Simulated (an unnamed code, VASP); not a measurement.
# Ru2F: VASP beside the unnamed code

```
Ru F
1.0
     4.91071    0.00000    0.01208
     0.00000    2.67867    0.00000
    -1.66263    0.00000    6.16684
Ru F
4 2
Direct
  0.79975 0.75000 0.90160
  0.21916 0.25000 0.45877
  0.20025 0.25000 0.09840
  0.78084 0.75000 0.54123
  0.39697 0.25000 0.82388
  0.60303 0.75000 0.17612
```

Change from the starting cell: the structure that the rattled cell fell into.

Alike in both runs: functional PBE; k mesh 8 × 14 × 6; occupations gaussian, width 0.1 eV; no spin polarisation.

The unnamed code relaxed the structure, and its values are those at the end. VASP's run is a single point on that final structure, the one shown.

|  | VASP | unnamed code |
| --- | --- | --- |
| version | VASP 6.6.1 | unnamed code |
| potentials or method | VASP PAW PBE potentials, release 64 (Ru_pv, F) | scalar-relativistic, plane waves, PAW |
| plane-wave cutoff (eV) | 600 | 420 |
| valence electrons in the cell | 70 | 78 |

```tsv
	VASP	unnamed code	unnamed code less VASP
gap on the k mesh at the Fermi level (eV)	none	none	-
pressure (GPa)	0.0	0.0	-0.06
rms of the force components (eV/Å)	0.039	0.004	-0.0356
```

A gap of «none» marks a metal or a gap that the smearing closes. VASP's potentials hold 70 valence electrons a cell and the unnamed code's 78, so a difference there can come from the potentials and not from the codes.

Run times:

|  | VASP | unnamed code |
| --- | --- | --- |
| wall time | not given | 160 s |
| run on | 1 core | 1 thread |
| processor | virtual AMD Turin | Intel Xeon Platinum 8488C (Sapphire Rapids) |
| launch command | `mpirun -np 1 vasp_std > vasp.out` | `dft run input.yaml --threads 1 --pin off --max-ram 2560MiB --backend cpu --events-out ev --progress --plain --runs-dir out` |

Each time is that of a single run on a host shared with other jobs, which can slow it. The unnamed code's time covers its whole relaxation, of 6 steps. The unnamed code was a development build. These times show the scale of the cost.
